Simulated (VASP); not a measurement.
## MgReP3: single point with PBE

The system is MgReP3.

```
Mg Re P
1.0
     2.70093    1.55939    3.53660
    -2.70093    1.55939    3.53660
     0.00000   -3.11877    3.53660
Mg Re P
1 1 3
Direct
  0.11198 0.11198 0.11198
  0.43601 0.43601 0.43601
  0.50628 0.91036 0.50628
  0.91036 0.50628 0.50628
  0.50628 0.50628 0.91036
```

```
Program                : VASP 6.6.1
Task                   : single point
Functional             : PBE
Potentials or basis    : VASP PAW PBE potentials, release 64 (Mg, Re, P)
Cutoff                 : 600 eV
k mesh                 : 6 × 6 × 6
Occupations            : gaussian, width 0.1 eV
Spin                   : no spin polarisation
Dipole correction      : no
Further INCAR settings : ALGO = Normal; EDIFF = 1e-06; NBANDS = 20
```

```
Pressure               : 3.3 GPa
Largest force          : 0.124 eV/Å
Band gap on the k mesh : 0.03 eV
```

Forces on the atoms (eV/Å):
```
Mg   0.000  0.000  0.002
Re   0.000  0.000  0.027
P    0.107 -0.062 -0.010
P   -0.107 -0.062 -0.010
P    0.000  0.124 -0.010
```

Stress tensor (GPa, compression positive):
```
3.14 0.00 0.00
0.00 3.14 0.00
0.00 0.00 3.72
```

Levels at points of the mesh, in eV from the valence-band top:
| k point | band 8 | band 9 | band 10 | band 11 | band 12 | band 13 | band 14 | band 15 | band 16 | band 17 |
| --- | --- | --- | --- | --- | --- | --- | --- | --- | --- | --- |
| (0.00, 0.00, 0.00) | -3.36 | -3.36 | -1.69 | -1.69 | -1.64 | 0.66 | 0.67 | 0.67 | 2.14 | 2.80 |
| (0.50, 0.00, 0.00) | -4.48 | -3.51 | -3.28 | -2.56 | -0.97 | 0.18 | 0.95 | 1.16 | 2.09 | 2.67 |
| (0.50, 0.50, 0.00) | -4.89 | -3.58 | -2.63 | -2.25 | -0.67 | 0.57 | 1.54 | 1.72 | 2.50 | 3.22 |
| (0.50, 0.50, 0.50) | -4.89 | -4.89 | -2.15 | 0.00 | 0.00 | 0.03 | 2.21 | 2.21 | 3.34 | 3.83 |

It took 110 s on 1 thread of Intel(R) Xeon(R) Processor (Emerald Rapids), with other jobs on the host, peak memory 0.29 GiB.

Caveat: the cell stands under pressure; the smearing spreads over this small gap; spin-orbit coupling is left out, which moves the levels of the heavy elements. A k mesh can miss the band edges.
